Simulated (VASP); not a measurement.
# AlNi (Pm-3m) in VASP: further runs

AlNi is run at these levels: r2SCAN; tasks: single point.

All numbers are computed with VASP 6.6.1; they aren't measurements. Logs are shortened: lines on timing, memory, paths and dates and some standing lists are left out, and cuts for length are marked.

### 1 The cell of the first run

Symmetry: Pm-3m, No. 221, cubic system. Conventional cell: a = 2.834 Å, b = 2.834 Å, c = 2.834 Å, α = 90.00°, β = 90.00°, γ = 90.00°. Within 3.2 Å of Al (site symmetry m-3m) lie 8 Ni at 2.45 Å and 6 Al at 2.83 Å. Within 3.2 Å of Ni (site symmetry m-3m) lie 8 Al at 2.45 Å and 6 Ni at 2.83 Å.

### 2 Single point, r2SCAN (11.38 Å³/atom)

POSCAR

```
AlNi
1.0
    2.8342461013      0.0000000000      0.0000000000
    0.0000000000      2.8342461013      0.0000000000
    0.0000000000      0.0000000000      2.8342461013
Al Ni
1 1
Direct
    0.0000000000      0.0000000000      0.0000000000
    0.5000000000      0.5000000000      0.5000000000
```

INCAR.step1

```
SYSTEM = AlNi
  ALGO = Normal
  EDIFF = 1E-5
  ENCUT = 660
  GGA = PE
  GGA_COMPAT = .False.
  ISMEAR = 0
  LASPH = .True.
  LCHARG = .False.
  LREAL = .False.
  LWAVE = .True.
  NBANDS = 14
  NELM = 120
  PREC = Accurate
  SIGMA = 0.1
```

INCAR.step2

```
SYSTEM = AlNi
  ALGO = Normal
  EDIFF = 1E-6
  ENCUT = 660
  GGA_COMPAT = .False.
  ISIF = 2
  ISMEAR = 0
  ISTART = 1
  LASPH = .True.
  LCHARG = .False.
  LMIXTAU = .True.
  LREAL = .False.
  LWAVE = .False.
  METAGGA = R2SCAN
  NBANDS = 14
  NELM = 120
  PREC = Accurate
  SIGMA = 0.1
```

KPOINTS

```
k-points
0
Gamma
  14 14 14
  0 0 0
```

Potentials or basis: VASP PAW PBE potentials, release 64 (Al, Ni).

On the command line:

```
> cat potpaw_PBE.64/Al/POTCAR potpaw_PBE.64/Ni/POTCAR > POTCAR
> cp INCAR.step1 INCAR
> mpirun -np 1 vasp_std > vasp.out
> cp INCAR.step2 INCAR
> mpirun -np 1 vasp_std > vasp.out
```

OUTCAR:

```text
SYSTEM = AlNi
   EDIFF = 1E-6
   ENCUT = 660
   ISIF = 2
   ISMEAR = 0
   ISTART = 1
   LASPH = .True.
   LREAL = .False.
   METAGGA = R2SCAN
   NELM = 120
   PREC = Accurate

 ion  position               nearest neighbor table
   1  0.000  0.000  0.000-   2 2.45   2 2.45   2 2.45   2 2.45   2 2.45   2 2.45   2 2.45   2 2.45

   2  0.500  0.500  0.500-   1 2.45   1 2.45   1 2.45   1 2.45   1 2.45   1 2.45   1 2.45   1 2.45

  LATTYP: Found a simple cubic cell.
 ALAT       =     2.8342461013

  Lattice vectors:

 A1 = (   2.8342461013,   0.0000000000,   0.0000000000)
 A2 = (   0.0000000000,   2.8342461013,   0.0000000000)
 A3 = (   0.0000000000,   0.0000000000,   2.8342461013)

Analysis of symmetry for initial positions (statically):
=====================================================================
 Subroutine PRICEL returns:
 Original cell was already a primitive cell.

 Routine SETGRP: Setting up the symmetry group for a
 simple cubic supercell.

 Subroutine GETGRP returns: Found 48 space group operations
 (whereof 48 operations were pure point group operations)
 out of a pool of 48 trial point group operations.

The static configuration has the point symmetry O_h .

Analysis of symmetry for dynamics (positions and initial velocities):
=====================================================================
 Subroutine PRICEL returns:
 Original cell was already a primitive cell.

 Routine SETGRP: Setting up the symmetry group for a
 simple cubic supercell.

 Subroutine GETGRP returns: Found 48 space group operations
 (whereof 48 operations were pure point group operations)
 out of a pool of 48 trial point group operations.

The dynamic configuration has the point symmetry O_h .

 Subroutine INISYM returns: Found 48 space group operations
 (whereof 48 operations are pure point group operations),
 and found     1 'primitive' translations

----------------------------------------------------------------------------------------

                                     Primitive cell

  volume of cell :      22.7674

  direct lattice vectors                    reciprocal lattice vectors
     2.834246101  0.000000000  0.000000000     0.352827512  0.000000000  0.000000000
     0.000000000  2.834246101  0.000000000     0.000000000  0.352827512  0.000000000
     0.000000000  0.000000000  2.834246101     0.000000000  0.000000000  0.352827512

  length of vectors
     2.834246101  2.834246101  2.834246101     0.352827512  0.352827512  0.352827512

[... 85 lines left out ...]
   NFREE  =      0    steps in history (QN), initial steepest desc. (CG)
   ISIF   =      2    stress and relaxation
   ISYM   =      2    0-nonsym 1-usesym 2-fastsym
   POTIM  = 0.5000    time-step for ionic-motion
   TEBEG  =    0.0;   TEEND  =   0.0 temperature during run
   PSTRESS=    0.0 pullay stress
   NELECT =      13.0000    total number of electrons
   NUPDOWN=      -1.0000    fix difference up-down
   EMIN   =  10.00;   EMAX   =-10.00  energy-range for DOS
   EFERMI =   0.00;   METHOD = LEGACY
   ISMEAR =     0;   SIGMA  =   0.10  broadening in eV -4-tet -1-fermi 0-gaus
   EFERMI_NEDOS =   21; number of points for ismear=-14 and -15
   IALGO  =     38    algorithm
   IMIX   =      4    mixing-type and parameters
     AMIX     =   0.40;   BMIX     =  1.00
     AMIX_MAG =   1.60;   BMIX_MAG =  1.00
  volume/ion in A,a.u.               =      11.38        76.82
  Fermi-wavevector in a.u.,A,eV,Ry     =   1.358162  2.566555 25.097378  1.844605
  Thomas-Fermi vector in A             =   2.485019
   LORBIT       =      0    0 simple, 1 ext, 2 COOP (PROOUT), +10 PAW based schemes
   METAGGA = R2SCAN    functional components
   LHFCALC =     F    Hartree Fock is set to
   AEXX    =    0.0000 exact exchange contribution
   IVDW    =     0    specifies the selected vdW correction
   LEPSILON=     F    determine dielectric tensor
   LRPA    =     F    only Hartree local field effects (RPA)
 non-spin polarized calculation
 Gauss-broadening in eV      SIGMA  =   0.10
  energy-cutoff  :      660.00
  volume of cell :       22.77
 maximum number of plane-waves:       912
 NGX is ok and might be reduce to    24

 number of electron      12.9999995 magnetization

 Free energy of the ion-electron system (eV)
  ---------------------------------------------------
  ext. energy  EPLUGINS =         0.00000000
  ---------------------------------------------------
  free energy    TOTEN  =       -20.05822660 eV

  energy without entropy =      -20.05323331  energy(sigma->0) =      -20.05572995

 E-fermi :  10.5181     XC(G=0): -13.2741

 val. band max:       10.4753792613   @ k =   0.5000   0.5000   0.2857
 cond. band min:      10.5267489265   @ k =   0.5000   0.3571   0.3571
 fundamental gap:      0.0513696652
 Fermi energy:        10.5180593989

 k-point     1 :       0.0000    0.0000    0.0000
  band No.  band energies     occupation
      1      -1.5418      2.00000
      2       6.9507      2.00000
      3       6.9507      2.00000
      4       8.8359      2.00000
      5       8.8359      2.00000
      6       8.8359      2.00000
      7      16.6642      0.00000
      8      16.6642      0.00000
      9      16.6642      0.00000
     10      19.1073      0.00000
     11      19.1073      0.00000
     12      26.5181      0.00000
     13      33.1791      0.00000
     14      33.1791      0.00000
[... 377 lines left out ...]
      1       1.7599      2.00000
      2       5.8859      2.00000
      3       7.3778      2.00000
      4       7.9789      2.00000
      5       8.2513      2.00000
      6       8.6211      2.00000
      7      10.4631      1.56324
      8      14.6986      0.00000
      9      18.9978      0.00000
     10      20.6098      0.00000
     11      23.2245      0.00000
     12      25.6911      0.00000
     13      28.0402      0.00000
     14      29.7791      0.00000

 [... further k-points ...]
[... 5 lines left out ...]
  --------------------------------------------------------------------------------------
  -------------------------------------------------------------------------------------
  Total        0.7751090      0.7751090      0.7751090     -0.0000000      0.0000000      0.0000000
  in kB       54.5457224     54.5457224     54.5457224     -0.0000000      0.0000000      0.0000000
  external PRESSURE =      54.5457224 kB  Pullay stress =       0.0000000 kB

 VOLUME and BASIS-vectors are now :
 -----------------------------------------------------------------------------
  energy-cutoff  :      660.00
  volume of cell :       22.77
      direct lattice vectors                 reciprocal lattice vectors
     2.834246101  0.000000000  0.000000000     0.352827512  0.000000000  0.000000000
     0.000000000  2.834246101  0.000000000     0.000000000  0.352827512  0.000000000
     0.000000000  0.000000000  2.834246101     0.000000000  0.000000000  0.352827512

 POSITION                                       TOTAL-FORCE (eV/Angst)
 -----------------------------------------------------------------------------------
      0.00000      0.00000      0.00000         0.000000      0.000000      0.000000
      1.41712      1.41712      1.41712         0.000000      0.000000      0.000000
 -----------------------------------------------------------------------------------
    total drift:                                0.000000      0.000000     -0.000000

  FREE ENERGIE OF THE ION-ELECTRON SYSTEM (eV)
  ---------------------------------------------------
  free  energy   TOTEN  =       -20.0582265984 eV

  energy  without entropy=      -20.0532333109  energy(sigma->0) =      -20.05572995
```

OUTCAR.step1:

```text
SYSTEM = AlNi
   EDIFF = 1E-5
   ENCUT = 660
   GGA = PE
   ISMEAR = 0
   LASPH = .True.
   LREAL = .False.
[... 630 lines left out ...]
      0.00000      0.00000      0.00000         0.000000      0.000000      0.000000
      1.41712      1.41712      1.41712         0.000000      0.000000      0.000000
 -----------------------------------------------------------------------------------
    total drift:                                0.000000      0.000000     -0.000000

  FREE ENERGIE OF THE ION-ELECTRON SYSTEM (eV)
  ---------------------------------------------------
  free  energy   TOTEN  =       -10.4911323317 eV

  energy  without entropy=      -10.4861027079  energy(sigma->0) =      -10.48861752
```

OSZICAR.step1:

```text
N       E                     dE             d eps       ncg     rms          rms(c)
DAV:   1     0.481908865976E+02    0.48191E+02   -0.64195E+03  3384   0.120E+03
DAV:   2    -0.977605386800E+01   -0.57967E+02   -0.52556E+02  3648   0.205E+02
DAV:   3    -0.119483713440E+02   -0.21723E+01   -0.21491E+01  4194   0.423E+01
DAV:   4    -0.119771545677E+02   -0.28783E-01   -0.28775E-01  4020   0.438E+00
DAV:   5    -0.119779954337E+02   -0.84087E-03   -0.84085E-03  4340   0.820E-01    0.123E+01
DAV:   6    -0.135933055166E+02   -0.16153E+01   -0.43536E+01  3966   0.945E+01    0.149E+01
DAV:   7    -0.105155889320E+02    0.30777E+01   -0.13074E+01  3972   0.565E+01    0.966E-01
DAV:   8    -0.105053630051E+02    0.10226E-01   -0.22931E-01  4246   0.505E+00    0.102E+00
DAV:   9    -0.104914047971E+02    0.13958E-01   -0.43760E-02  4264   0.279E+00    0.186E-01
DAV:  10    -0.104911333978E+02    0.27140E-03   -0.12358E-03  4570   0.480E-01    0.786E-02
DAV:  11    -0.104911323317E+02    0.10660E-05   -0.34106E-05  4130   0.500E-02
   1 F= -.10491132E+02 E0= -.10488618E+02  d E =-.502962E-02
```

Run time: 90 s. Hardware: 1 thread of Intel Xeon 8481C, shared host; peak memory 0.19 GiB.

What came out:

- Free energy: -20.0582 eV
- Pressure: 5.5 GPa
- Band gap on the k mesh: zero (an odd number of electrons rules out a gap without spin polarisation)

Levels at points of the mesh, in eV from the Fermi level:
| k point | band 5 | band 6 | band 7 | band 8 | band 9 | band 10 |
| --- | --- | --- | --- | --- | --- | --- |
| (0.00, 0.00, 0.00) | -1.68 | -1.68 | 6.15 | 6.15 | 6.15 | 8.59 |
| (0.50, 0.00, 0.00) | -2.46 | -1.58 | -0.65 | 8.73 | 10.84 | 10.84 |
| (0.50, 0.50, 0.00) | -2.28 | -2.28 | -1.07 | 1.71 | 2.98 | 13.90 |
| (0.50, 0.50, 0.50) | -1.03 | 2.02 | 2.02 | 2.02 | 4.88 | 4.88 |

Caveat: the cell stands under pressure; the PAW data sets were made with another functional, which shifts forces and pressure a little.

### 3 Single point, r2SCAN (12.09 Å³/atom)

This run uses another cell than the first one, of 12.09 Å³/atom.

POSCAR

```
AlNi
1.0
    2.8915190289      0.0000000000      0.0000000000
    0.0000000000      2.8915190289      0.0000000000
    0.0000000000      0.0000000000      2.8915190289
Al Ni
1 1
Direct
    0.0000000000      0.0000000000      0.0000000000
    0.5000000000      0.5000000000      0.5000000000
```

INCAR.step1

```
SYSTEM = AlNi
PREC = Accurate
ENCUT = 660
ISMEAR = 0
SIGMA = 0.1
LREAL = .False.
LASPH = .True.
NELM = 120
NBANDS = 14
GGA = PE
ALGO = Normal
EDIFF = 1E-5
LWAVE = .True.
LCHARG = .False.
GGA_COMPAT = .False.
```

INCAR.step2

```
SYSTEM = AlNi
PREC = Accurate
ENCUT = 660
EDIFF = 1E-6
ISMEAR = 0
SIGMA = 0.1
LREAL = .False.
LASPH = .True.
NELM = 120
ALGO = Normal
ISIF = 2
LWAVE = .False.
LCHARG = .False.
METAGGA = R2SCAN
LMIXTAU = .True.
NBANDS = 14
ISTART = 1
GGA_COMPAT = .False.
```

KPOINTS

```
regular mesh
0
Gamma
  14 14 14
  0 0 0
```

Potentials or basis: VASP PAW PBE potentials, release 64 (Al, Ni).

On the command line:

```
> cat potpaw_PBE.64/Al/POTCAR potpaw_PBE.64/Ni/POTCAR > POTCAR
> cp INCAR.step1 INCAR
> mpirun -np 1 vasp_std > vasp.out
> cp INCAR.step2 INCAR
> mpirun -np 1 vasp_std > vasp.out
```

OUTCAR:

```text
SYSTEM = AlNi
   PREC = Accurate
   ENCUT = 660
   EDIFF = 1E-6
   ISMEAR = 0
   LREAL = .False.
   LASPH = .True.
   NELM = 120
   ISIF = 2
   METAGGA = R2SCAN
   ISTART = 1

 ion  position               nearest neighbor table
   1  0.000  0.000  0.000-   2 2.50   2 2.50   2 2.50   2 2.50   2 2.50   2 2.50   2 2.50   2 2.50

   2  0.500  0.500  0.500-   1 2.50   1 2.50   1 2.50   1 2.50   1 2.50   1 2.50   1 2.50   1 2.50

  LATTYP: Found a simple cubic cell.
 ALAT       =     2.8915190289

  Lattice vectors:

 A1 = (   2.8915190289,   0.0000000000,   0.0000000000)
 A2 = (   0.0000000000,   2.8915190289,   0.0000000000)
 A3 = (   0.0000000000,   0.0000000000,   2.8915190289)

Analysis of symmetry for initial positions (statically):
=====================================================================
 Subroutine PRICEL returns:
 Original cell was already a primitive cell.

 Routine SETGRP: Setting up the symmetry group for a
 simple cubic supercell.

 Subroutine GETGRP returns: Found 48 space group operations
 (whereof 48 operations were pure point group operations)
 out of a pool of 48 trial point group operations.

The static configuration has the point symmetry O_h .

[... 167 lines left out ...]
 k-point     1 :       0.0000    0.0000    0.0000
  band No.  band energies     occupation
      1      -1.8881      2.00000
      2       6.4558      2.00000
      3       6.4558      2.00000
      4       8.1676      2.00000
      5       8.1676      2.00000
      6       8.1676      2.00000
      7      15.5882      0.00000
      8      15.5882      0.00000
      9      15.5882      0.00000
     10      18.1021      0.00000
     11      18.1021      0.00000
     12      24.5746      0.00000
     13      31.6405      0.00000
     14      31.6405      0.00000
[... 377 lines left out ...]
      1       1.2916      2.00000
      2       5.3538      2.00000
      3       6.8293      2.00000
      4       7.3803      2.00000
      5       7.6298      2.00000
      6       7.9726      2.00000
      7       9.6495      1.64557
      8      13.6795      0.00000
      9      17.9336      0.00000
     10      19.3781      0.00000
     11      21.9228      0.00000
     12      24.3007      0.00000
     13      26.6357      0.00000
     14      28.2662      0.00000

 [... further k-points ...]
[... 5 lines left out ...]
  --------------------------------------------------------------------------------------
  -------------------------------------------------------------------------------------
  Total       -0.7703475     -0.7703475     -0.7703475     -0.0000000      0.0000000     -0.0000000
  in kB      -51.0527430    -51.0527430    -51.0527430     -0.0000000      0.0000000     -0.0000000
  external PRESSURE =     -51.0527430 kB  Pullay stress =       0.0000000 kB

 VOLUME and BASIS-vectors are now :
 -----------------------------------------------------------------------------
  energy-cutoff  :      660.00
  volume of cell :       24.18
      direct lattice vectors                 reciprocal lattice vectors
     2.891519029  0.000000000  0.000000000     0.345838983  0.000000000  0.000000000
     0.000000000  2.891519029  0.000000000     0.000000000  0.345838983  0.000000000
     0.000000000  0.000000000  2.891519029     0.000000000  0.000000000  0.345838983

 POSITION                                       TOTAL-FORCE (eV/Angst)
 -----------------------------------------------------------------------------------
      0.00000      0.00000      0.00000         0.000000      0.000000      0.000000
      1.44576      1.44576      1.44576         0.000000      0.000000      0.000000
 -----------------------------------------------------------------------------------
    total drift:                                0.000000      0.000000     -0.000000

  FREE ENERGIE OF THE ION-ELECTRON SYSTEM (eV)
  ---------------------------------------------------
  free  energy   TOTEN  =       -20.0575824213 eV

  energy  without entropy=      -20.0524203648  energy(sigma->0) =      -20.05500139
```

OSZICAR.step1:

```text
N       E                     dE             d eps       ncg     rms          rms(c)
DAV:   1     0.464970282252E+02    0.46497E+02   -0.63528E+03  3408   0.117E+03
DAV:   2    -0.982497619611E+01   -0.56322E+02   -0.51095E+02  3546   0.200E+02
DAV:   3    -0.119318773004E+02   -0.21069E+01   -0.20750E+01  4202   0.415E+01
DAV:   4    -0.119596338662E+02   -0.27757E-01   -0.27747E-01  4034   0.429E+00
DAV:   5    -0.119604636261E+02   -0.82976E-03   -0.82974E-03  4260   0.821E-01    0.118E+01
DAV:   6    -0.138713062614E+02   -0.19108E+01   -0.45819E+01  3930   0.942E+01    0.157E+01
DAV:   7    -0.105657602453E+02    0.33055E+01   -0.13578E+01  3990   0.566E+01    0.100E+00
DAV:   8    -0.105529104676E+02    0.12850E-01   -0.28682E-01  4240   0.564E+00    0.974E-01
DAV:   9    -0.105396232701E+02    0.13287E-01   -0.44603E-02  4300   0.274E+00    0.188E-01
DAV:  10    -0.105393015089E+02    0.32176E-03   -0.15713E-03  4672   0.532E-01    0.680E-02
DAV:  11    -0.105393016826E+02   -0.17376E-06   -0.42342E-05  4074   0.513E-02
   1 F= -.10539302E+02 E0= -.10536738E+02  d E =-.512807E-02
```

It took 88 s on 1 thread of Intel Xeon (Emerald Rapids), shared host; peak memory 0.19 GiB.

Results:

```yaml
Free_energy: -20.0576 eV
Pressure: -5.1 GPa
Band_gap_on_the_k_mesh: zero (an odd number of electrons rules out a gap without spin polarisation)
```

Levels at points of the mesh, in eV from the Fermi level:
```csv
k point,band 5,band 6,band 7,band 8,band 9,band 10
"(0.00, 0.00, 0.00)",-1.55,-1.55,5.87,5.87,5.87,8.39
"(0.50, 0.00, 0.00)",-2.26,-1.46,-0.61,8.66,10.53,10.53
"(0.50, 0.50, 0.00)",-2.09,-2.09,-0.99,1.60,2.68,13.18
"(0.50, 0.50, 0.50)",-0.96,2.08,2.08,2.08,4.39,4.61
```

Caveat: the cell stands under tension; the PAW data sets were made with another functional, which shifts forces and pressure a little.

The gap in the log of VASP goes by the Fermi energy; the results here count the filled bands.